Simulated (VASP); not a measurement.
Here is a VASP 6.6.1 calculation.

INCAR

```
SYSTEM = GaMo2
ALGO = Normal
EDIFF = 1E-7
EDIFFG = -0.04
ENCUT = 500
GGA = PE
GGA_COMPAT = .FALSE.
IBRION = 2
ISIF = 3
ISMEAR = 0
LASPH = .TRUE.
LCHARG = .FALSE.
LREAL = .FALSE.
LWAVE = .FALSE.
NELM = 120
NELMIN = 4
NSW = 90
PREC = Accurate
SIGMA = 0.1
```

KPOINTS

```
k-points
0
G
  6 6 6
  0 0 0
```

File POSCAR:

```
GaMo2
1.0
    4.5367124834      0.0000000000      0.0000000000
   -2.2683562417      3.9289082603      0.0000000000
    0.0000000000      0.0000000000      2.7012453557
Ga Mo
1 2
Direct
    0.0000000000      0.0000000000      0.0000000000
    0.3333333333      0.6666666667      0.5000000000
    0.6666666667      0.3333333333      0.5000000000
```

Potentials or basis: VASP PAW PBE potentials, release 64 (Ga_d, Mo_sv).

Command:

```bash
$ cat potpaw_PBE.64/Ga_d/POTCAR potpaw_PBE.64/Mo_sv/POTCAR > POTCAR
$ mpirun -np 1 vasp_std > vasp.out
```

Task: Predict the relaxed cell.

Result: a = 4.541 Å, b = 4.541 Å, c = 2.674 Å, α = 90.00°, β = 90.00°, γ = 120.00°.

Task: Estimate the relaxed volume.

Result: 15.92 Å³/atom.

Task: Estimate the space group after relaxing (to 0.1 Å).

Result: P6/mmm (No. 191).

Step by step:
| step | energy change (eV) | largest force (eV/Å) | pressure (GPa) | volume (Å³) |
| --- | --- | --- | --- | --- |
| 1 | 0.0000 | 0.0000 | -1.34 | 48.15 |
| 2 | 0.0002 | 0.0000 | 2.22 | 47.21 |
| 3 | -0.0026 | 0.0000 | 0.36 | 47.69 |
| 4 | -0.0037 | 0.0000 | 0.00 | 47.75 |

Caveat: the k points lie up to 0.39 Å⁻¹ apart in the final cell, too coarse for converged energies and pressures of a metal.

The PBE cell relaxation behind this (3 atoms in its input) needed 2.3 min of wall time on one MPI rank of Intel Xeon 8481C. The host was shared with other jobs.
